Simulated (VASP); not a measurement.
# Hf (R-3m) in VASP: single point with PBE

Aim: the single point of Hf with PBE.

All numbers are computed with VASP 6.6.1; they aren't measurements. Logs are shortened: lines on timing, memory, paths and dates and some standing lists are left out, and cuts for length are marked.

## (1) The cell of the first run

Symmetry: R-3m, No. 166, trigonal system. Conventional cell: a = 3.196 Å, b = 3.196 Å, c = 23.004 Å, α = 90.00°, β = 90.00°, γ = 120.00°. Within 4.1 Å of Hf (site symmetry -3m) lie 12 Hf at 3.14 to 3.20 Å. Within 4.1 Å of Hf (site symmetry 3m) lie 12 Hf at 3.14 to 3.20 Å.

## (2) Single point, PBE

Contents of INCAR:

```
SYSTEM = Hf
  PREC = Accurate
  ENCUT = 520
  EDIFF = 1E-6
  ISMEAR = 0
  SIGMA = 0.1
  LREAL = .False.
  LASPH = .True.
  NELM = 100
  ALGO = Fast
  ISIF = 2
  LWAVE = .False.
  LCHARG = .False.
  GGA = PE
  NBANDS = 55
```

Contents of KPOINTS:

```
Automatic mesh
0
Gamma
  15 15 2
  0 0 0
```

Contents of POSCAR:

```
Hf
1.0
    3.1961260779      0.0000000000      0.0000000000
   -1.5980630390      2.7679263772      0.0000000000
    0.0000000000      0.0000000000     23.0036804166
Hf
9
Direct
    0.0000000000      0.0000000000      0.0000000000
    0.3333333333      0.6666666667      0.1106226938
    0.0000000000      0.0000000000      0.2227106396
    0.3333333333      0.6666666667      0.3333333333
    0.6666666667      0.3333333333      0.4439560271
    0.3333333333      0.6666666667      0.5560439729
    0.6666666667      0.3333333333      0.6666666667
    0.0000000000      0.0000000000      0.7772893604
    0.6666666667      0.3333333333      0.8893773062
```

Potentials or basis: VASP PAW PBE potentials, release 64 (Hf_pv).

Command:

```
$ cat potpaw_PBE.64/Hf_pv/POTCAR > POTCAR
$ mpirun -np 1 vasp_std > vasp.out
```

OUTCAR:

```text
SYSTEM = Hf
   PREC = Accurate
   ENCUT = 520
   EDIFF = 1E-6
   ISMEAR = 0
   LREAL = .False.
   LASPH = .True.
   NELM = 100
   ISIF = 2
   GGA = PE

 ion  position               nearest neighbor table
   1  0.000  0.000  0.000-   2 3.14   9 3.14   9 3.14   2 3.14   9 3.14   2 3.14
   2  0.333  0.667  0.111-   1 3.14   1 3.14   1 3.14   3 3.17   3 3.17   3 3.17
   3  0.000  0.000  0.223-   4 3.14   4 3.14   4 3.14   2 3.17   2 3.17   2 3.17
   4  0.333  0.667  0.333-   3 3.14   3 3.14   3 3.14   5 3.14   5 3.14   5 3.14
   5  0.667  0.333  0.444-   4 3.14   4 3.14   4 3.14   6 3.17   6 3.17   6 3.17
   6  0.333  0.667  0.556-   7 3.14   7 3.14   7 3.14   5 3.17   5 3.17   5 3.17
   7  0.667  0.333  0.667-   8 3.14   8 3.14   8 3.14   6 3.14   6 3.14   6 3.14
   8  0.000  0.000  0.777-   7 3.14   7 3.14   7 3.14   9 3.17   9 3.17   9 3.17
   9  0.667  0.333  0.889-   1 3.14   1 3.14   1 3.14   8 3.17   8 3.17   8 3.17

  LATTYP: Found a hexagonal cell.
 ALAT       =     3.1961260779
 C/A-ratio  =     7.1973632629

  Lattice vectors:

 A1 = (   3.1961260779,   0.0000000000,   0.0000000000)
 A2 = (  -1.5980630390,   2.7679263772,   0.0000000000)
 A3 = (   0.0000000000,   0.0000000000,  23.0036804166)

Analysis of symmetry for initial positions (statically):
=====================================================================
 Subroutine PRICEL returns following result:

  LATTYP: Found a trigonal (rhomboedric) cell.
 ALAT       =     7.8868031709
 COS(alpha) =     0.9178862654

  Lattice vectors:

 A1 = (  -1.5980630388,   0.9226421256,  -7.6678934714)
 A2 = (   1.5980630386,   0.9226421259,  -7.6678934737)
 A3 = (   0.0000000002,  -1.8452842516,  -7.6678934714)

   3 primitive cells build up your supercell.

 Routine SETGRP: Setting up the symmetry group for a
 hexagonal supercell.

 Subroutine GETGRP returns: Found 12 space group operations
 (whereof 12 operations were pure point group operations)
 out of a pool of 24 trial point group operations.

The static configuration has the point symmetry D_3d.

Analysis of symmetry for dynamics (positions and initial velocities):
=====================================================================
 Subroutine PRICEL returns following result:

  LATTYP: Found a trigonal (rhomboedric) cell.
 ALAT       =     7.8868031709
 COS(alpha) =     0.9178862654

  Lattice vectors:

 A1 = (  -1.5980630388,   0.9226421256,  -7.6678934714)
 A2 = (   1.5980630386,   0.9226421259,  -7.6678934737)
 A3 = (   0.0000000002,  -1.8452842516,  -7.6678934714)

   3 primitive cells build up your supercell.

 Routine SETGRP: Setting up the symmetry group for a
 hexagonal supercell.

 Subroutine GETGRP returns: Found 12 space group operations
 (whereof 12 operations were pure point group operations)
 out of a pool of 24 trial point group operations.

The dynamic configuration has the point symmetry D_3d.

 Subroutine INISYM returns: Found 12 space group operations
 (whereof 12 operations are pure point group operations),
 and found     3 'primitive' translations

----------------------------------------------------------------------------------------

                                     Primitive cell

  volume of cell :      67.8351

  direct lattice vectors                    reciprocal lattice vectors
    -1.598063039  0.922642126 -7.667893471    -0.312878771  0.180640643 -0.043471305
     1.598063039  0.922642126 -7.667893474     0.312878771  0.180640643 -0.043471305
     0.000000000 -1.845284252 -7.667893471    -0.000000000 -0.361281286 -0.043471305

  length of vectors
     7.886803171  7.886803173  7.886803171     0.363887238  0.363887238  0.363887238

  position of ions in fractional coordinates (direct lattice)
     0.000000000  0.000000000  0.000000000
     0.222710640  0.222710640  0.222710640
     0.777289360  0.777289360  0.777289360

  ion indices of the primitive-cell ions
   primitive index   ion index
                 1           1
                 2           8
                 3           3

----------------------------------------------------------------------------------------

 KPOINTS: Automatic mesh

Automatic generation of k-mesh.
 Grid dimensions read from file:
 generate k-points for:   15   15    2

 Generating k-lattice:

  Cartesian coordinates                     Fractional coordinates (reciprocal lattice)
     0.020858585  0.012042710  0.000000000     0.066666667  0.000000000  0.000000000
     0.000000000  0.024085419  0.000000000     0.000000000  0.066666667  0.000000000
     0.000000000  0.000000000  0.021735652     0.000000000  0.000000000  0.500000000

  Length of vectors
     0.024085419  0.024085419  0.021735652

  Shift w.r.t. Gamma in fractional coordinates (k-lattice)
     0.000000000  0.000000000  0.000000000

 Subroutine IBZKPT returns following result:
 ===========================================

 Found     54 irreducible k-points:

 Following reciprocal coordinates:
            Coordinates               Weight
  0.000000  0.000000  0.000000      1.000000
  0.066667  0.000000  0.000000      6.000000
  0.133333  0.000000  0.000000      6.000000
  0.200000  0.000000  0.000000      6.000000
  0.266667  0.000000  0.000000      6.000000
  0.333333  0.000000  0.000000      6.000000
[... 16 lines left out ...]
  0.333333  0.200000  0.000000     12.000000
  0.400000  0.200000  0.000000      6.000000
 [... further k-points ...]
   k-points           NKPTS =     54   k-points in BZ     NKDIM =     54   number of bands    NBANDS=     55
   number of dos      NEDOS =    301   number of ions     NIONS =      9
   total plane-waves  NPLWV = 103680
   dimension x,y,z NGX =    24 NGY =   24 NGZ =  180
   dimension x,y,z NGXF=    48 NGYF=   48 NGZF=  360
   ions per type =               9
   NGX,Y,Z   is equivalent  to a cutoff of  12.48, 12.48, 13.01 a.u.
   NGXF,Y,Z  is equivalent  to a cutoff of  24.97, 24.97, 26.02 a.u.
 SYSTEM =  Hf
   PREC   = accura    normal or accurate (medium, high low for compatibility)
   ISTART =      0    job   : 0-new  1-cont  2-samecut
   ICHARG =      2    charge: 1-file 2-atom 10-const
   ISPIN  =      1    spin polarized calculation?
   LNONCOLLINEAR =      F non collinear calculations
   LSORBIT =      F    spin-orbit coupling
   LASPH  =      T    aspherical Exc in radial PAW
   ENCUT  =  520.0 eV  38.22 Ry    6.18 a.u.   5.94  5.94 42.77*2*pi/ulx,y,z
   NELM   =    100;   NELMIN=  2; NELMDL= -5     # of ELM steps
   EDIFF  = 0.1E-05   stopping-criterion for ELM
   LREAL  =      F    real-space projection
[... 7 lines left out ...]
   TEBEG  =    0.0;   TEEND  =   0.0 temperature during run
   PSTRESS=    0.0 pullay stress
   NELECT =      90.0000    total number of electrons
   NUPDOWN=      -1.0000    fix difference up-down
   EMIN   =  10.00;   EMAX   =-10.00  energy-range for DOS
   EFERMI =   0.00;   METHOD = LEGACY
   ISMEAR =     0;   SIGMA  =   0.10  broadening in eV -4-tet -1-fermi 0-gaus
   EFERMI_NEDOS =   21; number of points for ismear=-14 and -15
   IALGO  =     68    algorithm
   IMIX   =      4    mixing-type and parameters
     AMIX     =   0.40;   BMIX     =  1.00
     AMIX_MAG =   1.60;   BMIX_MAG =  1.00
  volume/ion in A,a.u.               =      22.61       152.59
  Fermi-wavevector in a.u.,A,eV,Ry     =   1.247279  2.357016 21.166664  1.555706
  Thomas-Fermi vector in A             =   2.381419
   LORBIT       =      0    0 simple, 1 ext, 2 COOP (PROOUT), +10 PAW based schemes
   GGA     = PE    functional components
   LHFCALC =     F    Hartree Fock is set to
   AEXX    =    0.0000 exact exchange contribution
   IVDW    =     0    specifies the selected vdW correction
   LEPSILON=     F    determine dielectric tensor
   LRPA    =     F    only Hartree local field effects (RPA)
 non-spin polarized calculation
 RMM-DIIS sequential band-by-band and
 Gauss-broadening in eV      SIGMA  =   0.10
  energy-cutoff  :      520.00
  volume of cell :      203.51
 maximum number of plane-waves:      5526
 NGX is ok and might be reduce to    24

 number of electron      90.0000027 magnetization

 Free energy of the ion-electron system (eV)
  ---------------------------------------------------
  ext. energy  EPLUGINS =         0.00000000
  ---------------------------------------------------
  free energy    TOTEN  =       -89.06188668 eV

  energy without entropy =      -89.01537473  energy(sigma->0) =      -89.03863070

 E-fermi :   4.7441     XC(G=0): -11.2359

 val. band max:        4.7426533607   @ k =   0.1333   0.0000   0.0000
 cond. band min:       4.7444208665   @ k =   0.4000   0.2000   0.0000
 fundamental gap:      0.0017675059
 Fermi energy:         4.7440663250

 k-point     1 :       0.0000    0.0000    0.0000
  band No.  band energies     occupation
      1     -26.1884      2.00000
      2     -26.1884      2.00000
      3     -26.0181      2.00000
      4     -26.0166      2.00000
      5     -25.7462      2.00000
      6     -25.7462      2.00000
[... 47 lines left out ...]
     54       6.1036      0.00000
     55       6.2039      0.00000

 k-point     2 :       0.0667    0.0000    0.0000
  band No.  band energies     occupation
      1     -26.1782      2.00000
      2     -26.1781      2.00000
      3     -26.0141      2.00000
      4     -26.0127      2.00000
      5     -25.7529      2.00000
      6     -25.7527      2.00000
[... 47 lines left out ...]
     54       6.1671      0.00000
     55       6.1956      0.00000

 k-point     3 :       0.1333    0.0000    0.0000
  band No.  band energies     occupation
      1     -26.1493      2.00000
      2     -26.1479      2.00000
      3     -26.0053      2.00000
      4     -26.0029      2.00000
      5     -25.7785      2.00000
      6     -25.7769      2.00000
[... 1152 lines left out ...]
 k-point    23 :       0.3333    0.2000    0.0000
  band No.  band energies     occupation
      1     -26.0807      2.00000
      2     -26.0757      2.00000
      3     -26.0727      2.00000
      4     -26.0332      2.00000
      5     -26.0248      2.00000
      6     -26.0130      2.00000
[... 47 lines left out ...]
     54       5.5291      0.00000
     55       6.4753      0.00000

 k-point    24 :       0.4000    0.2000    0.0000
  band No.  band energies     occupation
      1     -26.0887      2.00000
      2     -26.0887      2.00000
      3     -26.0836      2.00000
      4     -26.0383      2.00000
      5     -26.0298      2.00000
      6     -26.0298      2.00000
[... 47 lines left out ...]
     54       5.6087      0.00000
     55       6.6536      0.00000

 [... further k-points ...]

------------------------ aborting loop because EDIFF is reached ----------------------------------------

  FORCE on cell =-STRESS in cart. coord.  units (eV):
  Direction    XX          YY          ZZ          XY          YZ          ZX
  --------------------------------------------------------------------------------------
  -------------------------------------------------------------------------------------
  Total       -0.5494971     -0.5494971     -0.6412286      0.0000000      0.0000000      0.0000000
  in kB       -4.3261366     -4.3261366     -5.0483300      0.0000000      0.0000000      0.0000000
  external PRESSURE =      -4.5668677 kB  Pullay stress =       0.0000000 kB

 VOLUME and BASIS-vectors are now :
 -----------------------------------------------------------------------------
  energy-cutoff  :      520.00
  volume of cell :      203.51
      direct lattice vectors                 reciprocal lattice vectors
     3.196126078  0.000000000  0.000000000     0.312878771  0.180640643  0.000000000
    -1.598063039  2.767926377  0.000000000     0.000000000  0.361281286  0.000000000
     0.000000000  0.000000000 23.003680417     0.000000000  0.000000000  0.043471305

 POSITION                                       TOTAL-FORCE (eV/Angst)
 -----------------------------------------------------------------------------------
      0.00000      0.00000      0.00000         0.000000     -0.000000      0.000000
     -0.00000      1.84528      2.54473         0.000000      0.000000     -0.001708
      0.00000      0.00000      5.12316         0.000000      0.000000      0.001708
     -0.00000      1.84528      7.66789        -0.000000     -0.000000      0.000000
      1.59806      0.92264     10.21262        -0.000000     -0.000000     -0.001708
     -0.00000      1.84528     12.79106        -0.000000      0.000000      0.001708
      1.59806      0.92264     15.33579         0.000000     -0.000000      0.000000
      0.00000      0.00000     17.88052        -0.000000     -0.000000     -0.001708
      1.59806      0.92264     20.45895         0.000000     -0.000000      0.001708
 -----------------------------------------------------------------------------------
    total drift:                               -0.000000      0.000000      0.000000

  FREE ENERGIE OF THE ION-ELECTRON SYSTEM (eV)
  ---------------------------------------------------
  free  energy   TOTEN  =       -89.0618866804 eV

  energy  without entropy=      -89.0153747266  energy(sigma->0) =      -89.03863070
```

Wall time 15 min (1 thread of AMD EPYC 9R45 (Zen 5), shared host); peak memory 0.55 GiB.

What came out:

| Item | Value |
| --- | --- |
| Free energy | -89.0619 eV |
| Pressure | -0.5 GPa |
| Band gap on the k mesh | zero (bands 45 and 46 overlap by 1.54 eV) |

Levels at points of the mesh, in eV from the Fermi level:
```tsv
k point	band 43	band 44	band 45	band 46	band 47	band 48
(0.00, 0.00, 0.00)	1.10	1.10	1.11	1.11	1.11	1.11
(0.00, 0.00, 0.50)	0.79	1.08	1.08	1.14	1.14	1.14
```

Caveat: spin-orbit coupling is left out, which moves the levels of the heavy elements.
